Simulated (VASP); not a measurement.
Input of a VASP 6.6.1 run:

The input POSCAR:

```
Fe3Ge
1.0
    3.9743166900      0.0000000000      0.0000000000
    0.0000000000      3.9743166900      0.0000000000
    0.0000000000      0.0000000000      3.9743166900
Ge Fe
1 3
Direct
    0.0000000000      0.0000000000      0.0000000000
    0.0000000000      0.5000000000      0.5000000000
    0.5000000000      0.0000000000      0.5000000000
    0.5000000000      0.5000000000      0.0000000000
```

Contents of INCAR.step1:

```
SYSTEM = Fe3Ge
PREC = Accurate ; ENCUT = 660
ISMEAR = 1 ; SIGMA = 0.093
LREAL = .False. ; LASPH = .True.
NELM = 120 ; NBANDS = 27
GGA = PE ; ALGO = Normal
EDIFF = 1E-5 ; LWAVE = .True.
LCHARG = .False. ; GGA_COMPAT = .False.
```

File INCAR.step2:

```
SYSTEM = Fe3Ge
PREC = Accurate ; ENCUT = 660
EDIFF = 1E-6 ; ISMEAR = 1
SIGMA = 0.093 ; LREAL = .False.
LASPH = .True. ; NELM = 120
ALGO = Normal ; ISIF = 2
LWAVE = .False. ; LCHARG = .False.
METAGGA = R2SCAN ; LMIXTAU = .True.
NBANDS = 27 ; ISTART = 1
GGA_COMPAT = .False.
```

File KPOINTS:

```
Automatic mesh
0
Gamma
  9 9 9
  0 0 0
```

Potentials or basis: VASP PAW PBE potentials, release 64 (Ge_d, Fe).

Launch:

```bash
$ cat potpaw_PBE.64/Ge_d/POTCAR potpaw_PBE.64/Fe/POTCAR > POTCAR
$ cp INCAR.step1 INCAR
$ mpirun -np 1 vasp_std > vasp.out
$ cp INCAR.step2 INCAR
$ mpirun -np 1 vasp_std > vasp.out
```

Task: Estimate the band gap on the k mesh.

Result: Zero (bands 19 and 20 overlap by 0.34 eV).

Task: Estimate the pressure.

Result: -39.9 GPa.

Caveat: the cell stands under tension; the PAW data sets were made with another functional, which shifts forces and pressure a little; the run has no spin polarisation. Spin polarisation is off, so any magnetic state and its effect on volume and gap are missing.

The r2SCAN single point behind this (4 atoms in its input) took 5.2 min of wall time on one MPI rank of Intel Xeon 8481C. The host was shared with other jobs, which can slow a run.
